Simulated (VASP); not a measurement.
# Te2Mo in VASP: single point with PBE+D3(BJ)

Aim: the single point of Te2Mo with PBE+D3(BJ).

Program: VASP 6.6.1. These are calculated values, not measurements. Logs are shortened: lines on timing, memory, paths and dates and some standing lists are left out, and cuts for length are marked.

## (1) The cell of the first run

The cell holds a slab with vacuum, 3 atoms: a = 3.444 Å, b = 3.444 Å, c = 32.000 Å, α = 90.00°, β = 90.00°, γ = 120.00°.

## (2) Single point, PBE+D3(BJ), collinear spin

The input, INCAR:

```
PREC     = Accurate       # precision mode
ENCUT    = 400            # plane-wave cutoff, eV
EDIFF    = 1E-6           # SCF threshold, eV
ISMEAR   = -1             # smearing method
SIGMA    = 0.01           # smearing width, eV
LREAL    = False          # projectors in reciprocal space
LASPH    = True           # aspherical terms in the spheres
NELM     = 200            # most SCF steps
ALGO     = Normal         # electronic algorithm
ISIF     = 2              # what is computed and relaxed
LWAVE    = False          # write WAVECAR
LCHARG   = True           # write CHGCAR
ISPIN    = 2              # spin polarisation
MAGMOM   = 3 3 3          # initial moments
LORBIT   = 11             # projections on sites
LMAXMIX  = 4              # l up to which the mixer works
LDIPOL   = True         
IDIPOL   = 3            
DIPOL    = 0.5 0.5 0.500
GGA      = PE             # functional
IVDW     = 12             # dispersion correction
LELF     = True           # ELF
LVHAR    = True         
LVACPOTAV= True         
NBANDS   = 24             # bands
GGA_COMPAT= False        
NELMDL   = -8
```

The input, KPOINTS:

```
Automatic mesh
0
Gamma
  12 12 1
```

The input, POSCAR:

```
Te2Mo
1.0
    3.4444289654      0.0000000000      0.0000000000
   -1.7222144827      2.9829629856      0.0000000000
    0.0000000000      0.0000000000     32.0000000000
Mo Te
1 2
Direct
    0.0000000000      0.0000000000      0.5000000000
    0.3333333333      0.6666666667      0.5586766670
    0.6666666667      0.3333333333      0.4413233330
```

Potentials or basis: VASP PAW PBE potentials, release 64 (Mo_sv, Te).

On the command line:

```sh
$ cat potpaw_PBE.64/Mo_sv/POTCAR potpaw_PBE.64/Te/POTCAR > POTCAR
$ mpirun -np 1 vasp_std > vasp.out
```

OUTCAR:

```text
PREC = Accurate
   ENCUT = 400
   EDIFF = 1E-6
   ISMEAR = -1
   LREAL = False
   LASPH = True
   NELM = 200
   ISIF = 2
   ISPIN = 2
   LORBIT = 11
   GGA = PE
   IVDW = 12
   NELMDL = -8
 IVDW          = 12

 ion  position               nearest neighbor table
   1  0.000  0.000  0.500-   2 2.74   3 2.74   3 2.74   2 2.74   3 2.74   2 2.74
   2  0.333  0.667  0.559-   1 2.74   1 2.74   1 2.74
   3  0.667  0.333  0.441-   1 2.74   1 2.74   1 2.74

  LATTYP: Found a hexagonal cell.
 ALAT       =     3.4444289654
 C/A-ratio  =     9.2903643308

  Lattice vectors:

 A1 = (   3.4444289654,   0.0000000000,   0.0000000000)
 A2 = (  -1.7222144827,   2.9829629856,   0.0000000000)
 A3 = (   0.0000000000,   0.0000000000,  32.0000000000)

Analysis of symmetry for initial positions (statically):
=====================================================================
 Subroutine PRICEL returns:
 Original cell was already a primitive cell.

 Routine SETGRP: Setting up the symmetry group for a
 hexagonal supercell.

 Subroutine GETGRP returns: Found 12 space group operations
 (whereof 12 operations were pure point group operations)
 out of a pool of 24 trial point group operations.

The static configuration has the point symmetry D_3d.

Analysis of symmetry for dynamics (positions and initial velocities):
=====================================================================
 Subroutine PRICEL returns:
 Original cell was already a primitive cell.

 Routine SETGRP: Setting up the symmetry group for a
 hexagonal supercell.

 Subroutine GETGRP returns: Found 12 space group operations
 (whereof 12 operations were pure point group operations)
 out of a pool of 24 trial point group operations.

The dynamic configuration has the point symmetry D_3d.

Analysis of structural, dynamic, and magnetic symmetry:
=====================================================================
 Subroutine PRICEL returns:
 Original cell was already a primitive cell.

 Routine SETGRP: Setting up the symmetry group for a
 hexagonal supercell.

 Subroutine GETGRP returns: Found 12 space group operations
 (whereof 12 operations were pure point group operations)
 out of a pool of 24 trial point group operations.

The overall configuration has the point symmetry D_3d.

 Subroutine INISYM returns: Found 12 space group operations
 (whereof 12 operations are pure point group operations),
 and found     1 'primitive' translations

[... 119 lines left out ...]
   LEPSILON=     F    determine dielectric tensor
   LRPA    =     F    only Hartree local field effects (RPA)
 spin polarized calculation
  energy-cutoff  :      400.00
  volume of cell :      328.79
 maximum number of plane-waves:      6045
 NGX is ok and might be reduce to    24
   NGX = 11   NGY = 11   NGZ =105

 number of electron      26.0000002 magnetization       0.0000365

 number of electron      26.0000002 magnetization      -0.0000373

 dipolmoment           0.000000      0.000000     -0.000000 electrons x Angstroem

 Free energy of the ion-electron system (eV)
  ---------------------------------------------------
  ext. energy  EPLUGINS =         0.00000000
  ---------------------------------------------------
  free energy    TOTEN  =       -17.48872255 eV

  energy without entropy =      -17.48817292  energy(sigma->0) =      -17.48844774

 E-fermi :  -1.2174     XC(G=0):  -2.7331

 val. band max:       -1.3369484935   @ k =   0.2500   0.2500   0.0000
 cond. band min:      -1.2102797453   @ k =   0.2500   0.2500   0.0000
 fundamental gap:      0.1266687483
 Fermi energy:        -1.2173582798

 spin component 1

 k-point     1 :       0.0000    0.0000    0.0000
  band No.  band energies     occupation
      1     -62.5520      1.00000
      2     -36.7024      1.00000
      3     -36.5881      1.00000
      4     -36.5881      1.00000
      5     -14.7049      1.00000
      6     -13.9374      1.00000
[... 502 lines left out ...]
     23       7.1020      0.00000
     24       7.9508      0.00000
 Fermi energy:        -1.2173582798

 spin component 2

 k-point     1 :       0.0000    0.0000    0.0000
  band No.  band energies     occupation
      1     -62.5520      1.00000
      2     -36.7024      1.00000
      3     -36.5881      1.00000
      4     -36.5881      1.00000
      5     -14.7049      1.00000
      6     -13.9374      1.00000
[... 502 lines left out ...]
     23       7.1007      0.00000
     24       7.9441      0.00000

------------------------ aborting loop because EDIFF is reached ----------------------------------------

 Edisp (eV)   -1.22848

 E8    (eV) :    -0.5974

  FORCE on cell =-STRESS in cart. coord.  units (eV):
  Direction    XX          YY          ZZ          XY          YZ          ZX
  --------------------------------------------------------------------------------------
  -------------------------------------------------------------------------------------
  Total      -0.10832    -0.10832    -0.06190    -0.00000     0.00000     0.00000
  in kB      -0.52783    -0.52783    -0.30165    -0.00000     0.00000     0.00000
  external pressure =       -0.45 kB  Pullay stress =        0.00 kB

 VOLUME and BASIS-vectors are now :
 -----------------------------------------------------------------------------
  energy-cutoff  :      400.00
  volume of cell :      328.79
      direct lattice vectors                 reciprocal lattice vectors
     3.444428965  0.000000000  0.000000000     0.290323885  0.167618573  0.000000000
    -1.722214483  2.982962986  0.000000000     0.000000000  0.335237147  0.000000000
     0.000000000  0.000000000 32.000000000     0.000000000  0.000000000  0.031250000

 POSITION                                       TOTAL-FORCE (eV/Angst)
 -----------------------------------------------------------------------------------
      0.00000      0.00000     16.00000         0.000000      0.000000      0.000000
     -0.00000      1.98864     17.87765         0.000000      0.000000      0.013264
      1.72221      0.99432     14.12235        -0.000000     -0.000000     -0.013264
 -----------------------------------------------------------------------------------
    total drift:                               -0.000000      0.000000      0.000000

  FREE ENERGIE OF THE ION-ELECTRON SYSTEM (eV)
  ---------------------------------------------------
  free  energy   TOTEN  =       -18.7172004734 eV

  energy  without entropy=      -18.7166508425  energy(sigma->0) =      -18.71692566

 vacuum level on the upper side and lower side of the slab         2.930         2.930

 total charge

# of ion       s       p       d       tot
------------------------------------------
    1        2.249   6.147   3.966  12.362
    2        1.387   1.960   0.065   3.412
    3        1.387   1.960   0.065   3.412
--------------------------------------------------
tot          5.023  10.068   4.096  19.187

 magnetization (x)

# of ion       s       p       d       tot
------------------------------------------
    1        0.000   0.000  -0.000  -0.000
    2        0.000  -0.000   0.000  -0.000
    3        0.000  -0.000   0.000  -0.000
--------------------------------------------------
tot          0.000  -0.000  -0.000  -0.000
```

It took 7.5 min on 1 thread of Oxide Virtual Turin-like, shared host; peak memory 0.49 GiB.

What came out:

* Free energy: -18.7172 eV
* Largest force: 0.013 eV/Å
* Band gap on the k mesh: zero (filled and empty bands overlap)
* Net moment: 0.00 μB per cell
* Valence electrons inside the program's atomic spheres: Mo 12.36; Te 3.41
* Dispersion energy per atom: -0.409 eV

Forces in eV/Å, atoms in the order of the input:
```
Mo   0.000  0.000  0.000
Te   0.000  0.000  0.013
Te   0.000  0.000 -0.013
```

Caveat: spin-orbit coupling is left out, which moves the levels of the heavy elements.

The gap in the log of VASP goes by the Fermi energy; the results here count the filled bands.